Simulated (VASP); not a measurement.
A run of VASP 6.6.1 is set up as follows.

File POSCAR:

```
SiC3
1.0
    1.4154339597      0.8172011777      4.6700734294
   -1.4154339597      0.8172011777      4.6700734294
    0.0000000000     -1.6344023553      4.6700734294
C Si
3 1
Direct
    1.0082378924      0.0082378924      0.0082378924
    0.4889604674      0.4889604674      0.4889604674
    0.3791724034      0.3791724034      0.3791724034
    0.8736292368      0.8736292368      0.8736292368
```

The input INCAR.step1:

```
SYSTEM = SiC3
  PREC = Accurate
  ENCUT = 660
  ISMEAR = 0
  SIGMA = 0.01
  LREAL = .FALSE.
  LASPH = .TRUE.
  NELM = 120
  NBANDS = 16
  GGA = PE
  ALGO = Normal
  EDIFF = 1E-5
  LWAVE = .TRUE.
  LCHARG = .FALSE.
  GGA_COMPAT = .FALSE.
```

File INCAR.step2:

```
SYSTEM = SiC3
  PREC = Accurate
  ENCUT = 660
  EDIFF = 1E-6
  ISMEAR = 0
  SIGMA = 0.01
  LREAL = .FALSE.
  LASPH = .TRUE.
  NELM = 120
  ALGO = Normal
  ISIF = 2
  LWAVE = .FALSE.
  LCHARG = .FALSE.
  METAGGA = R2SCAN
  LMIXTAU = .TRUE.
  NBANDS = 16
  ISTART = 1
  GGA_COMPAT = .FALSE.
```

The input KPOINTS:

```
Automatic mesh
0
G
  4 4 4
  0 0 0
```

Potentials or basis: VASP PAW PBE potentials, release 64 (C, Si).

The run is started by

```sh
$ cat potpaw_PBE.64/C/POTCAR potpaw_PBE.64/Si/POTCAR > POTCAR
$ cp INCAR.step1 INCAR
$ mpirun -np 1 vasp_std > vasp.out
$ cp INCAR.step2 INCAR
$ mpirun -np 1 vasp_std > vasp.out
```

**Question.** Estimate the band gap on the k mesh.

**Answer.** 1.89 eV (least direct gap 3.60 eV).

**Question.** Predict the pressure.

**Answer.** -0.1 GPa.

**Question.** Predict the largest force.

**Answer.** 0.130 eV/Å.

Stress tensor (GPa, compression positive):
```
 0.71  0.00  0.00
 0.00  0.71  0.00
 0.00  0.00 -1.74
```

Caveat: the k points lie up to 0.65 Å⁻¹ apart; the PAW data sets were made with another functional, which shifts forces and pressure a little. A k mesh can miss the band edges.

The r2SCAN single point behind this (4 atoms in its input) needed 2.5 min on one MPI rank of AMD EPYC 7R13. The host was shared with other jobs.
